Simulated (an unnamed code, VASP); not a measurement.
Two plane-wave programs on Ru

```
Ru
1.0
     4.07416    0.00000    0.00000
     0.00000    6.63675   -0.02902
     0.00000   -2.37433    0.92456
Ru
2
Cartesian
  1.0185 1.3971 0.2857
  3.0556 2.8653 0.6098
```

Change from the starting cell: band edges of the strained film's bulk.

Alike in both runs: task single point; functional LDA; k mesh 9 × 5 × 36; occupations gaussian, width 0.1 eV; no spin polarisation.

```csv
,VASP,unnamed code
version,VASP 6.6.1,unnamed code
potentials or method,"VASP PAW LDA potentials, release 64 (Ru_pv)","scalar-relativistic, plane waves, PAW"
plane-wave cutoff (eV),520,420
valence electrons in the cell,28,32
```

```csv
,VASP,unnamed code,unnamed code less VASP
gap on the k mesh at the Fermi level (eV),none,none,-
pressure (GPa),28.7,27.3,-1.42
"traceless stress, the component that is largest in VASP (GPa)",-27.47,-27.30,+0.167
rms of the force components (eV/Å),0.007,0.002,-0.0058
```

LDA's correlation is that of Perdew and Zunger in VASP and of Perdew and Wang (1992) in the unnamed code. Atom by atom the forces differ by 0.006 eV/Å (rms over components). A gap of «none» marks a metal or a gap that the smearing closes. VASP's potentials hold 28 valence electrons a cell and the unnamed code's 32, so a difference there can come from the potentials and not from the codes.

The k mesh is coarse, so the values compare programs but aren't converged.

Run times:

|  | VASP | unnamed code |
| --- | --- | --- |
| wall time | not given | 6.7 s |
| run on | 1 core | 4 threads |
| processor | Intel Xeon Platinum 8488C (Sapphire Rapids) | Intel Xeon Platinum 8259CL (Skylake/Cascade Lake) |
| launch command | `mpirun -np 1 vasp_std > vasp.out` | `dft run input.yaml --threads 4 --pin off --max-ram 8192MiB --backend cpu --events-out ev --progress --plain --runs-dir out` |

Each time is that of a single run on a shared host, so it is rough. A time includes anything else that the run computed. The unnamed code was a development build.
